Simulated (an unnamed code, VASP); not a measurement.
## AlGa2N2: VASP beside the unnamed code

```
Al Ga N
1.0
    -1.95109    1.95109    4.19831
     1.95109   -1.95109    4.19831
     1.95109    1.95109   -4.19831
Al Ga N
1 2 2
Direct
  0.00000 0.00000 0.00000
  0.34214 0.34214 0.00000
  0.65786 0.65786 0.00000
  0.75000 0.25000 0.50000
  0.25000 0.75000 0.50000
```

Change from the starting cell: species swapped into the Dy2SbO2 type (I4/mmm, No. 139).

Alike in both runs: functional PBE; k mesh 8 × 8 × 8; occupations gaussian, width 0.1 eV; no spin polarisation.

The unnamed code relaxed the structure, and its values are those at the end. VASP's run is a single point on that final structure, the one shown.

|  | VASP | unnamed code |
| --- | --- | --- |
| version | VASP 6.6.1 | unnamed code |
| potentials or method | VASP PAW PBE potentials, release 64 (Al, Ga_d, N) | scalar-relativistic, plane waves, PAW |
| plane-wave cutoff (eV) | 520 | 420 |
| valence electrons in the cell | 39 | 39 |

VASP gave:

```
gap on the k mesh at the Fermi level (eV) : none
pressure (GPa)                            : 0.3
rms of the force components (eV/Å)        : 0.012
```

Estimate the unnamed code's values.

gap on the k mesh at the Fermi level (eV): none; pressure (GPa): 0.0; rms of the force components (eV/Å): 0.002.

A gap of «none» marks a metal or a gap that the smearing closes.

How long it took:

- unnamed code: 232 s of wall time on 1 thread of an Intel Xeon at 2.5 GHz (Skylake/Cascade Lake), started by `dft run input.yaml --threads 1 --pin off --max-ram 2560MiB --backend cpu --events-out ev --progress --plain --runs-dir out`.

Each run was timed once on a shared host, so it is rough. The unnamed code's time covers its whole relaxation, of 15 steps. The unnamed code was a development build. These times show the scale of the cost.
